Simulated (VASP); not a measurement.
Runs of VASP 6.6.1 on V2N3. The structure is that of space group P-3m1 (No. 164), or close to it. The cells are those of the table. 

```csv
cell,gap on the mesh (eV),pressure (GPa),largest force (eV/Å)
"a = 2.613, b = 2.613, c = 6.196 Å, angles 90.0, 90.0, 120.0°, 5 atoms",none,48.7,0.92
"a = 2.696, b = 2.696, c = 6.196 Å, angles 90.0, 90.0, 120.0°, 5 atoms",none,21.4,0.33
"a = 2.738, b = 2.738, c = 6.196 Å, angles 90.0, 90.0, 120.0°, 5 atoms",none,(b),0.10
"a = 2.821, b = 2.821, c = 6.196 Å, angles 90.0, 90.0, 120.0°, 5 atoms",none,(a),0.23
"a = 2.655, b = 2.655, c = 6.196 Å, angles 90.0, 90.0, 120.0°, 5 atoms",none,34.1,0.60
```

Alike in all rows: task single point; level PBEsol; potentials or basis VASP PAW PBE potentials, release 64 (V_sv, N); no spin polarisation; k mesh 18 × 18 × 8; cutoff (eV) 520; smearing gaussian 0.15 eV.

Question: Fill in the values left out.

Answer: (a) -7.4; (b) 10.3.

Caveats: the PAW data sets were made with another functional, which shifts forces and pressure a little; the run has no spin polarisation; the cell stands under pressure (at least some runs); the cell stands under tension (at least some runs).

A gap of «none» marks levels without a gap at the run's occupations.

Run times: 5 timed runs behind this (PBEsol single point; inputs of 5 atoms) took 2.6 to 4.4 min of wall time each (median 3.6 min), on one MPI rank of Intel Xeon Platinum 8559C (Emerald Rapids). Launch command: `mpirun -np 1 vasp_std > vasp.out`. The hosts were shared with other jobs.
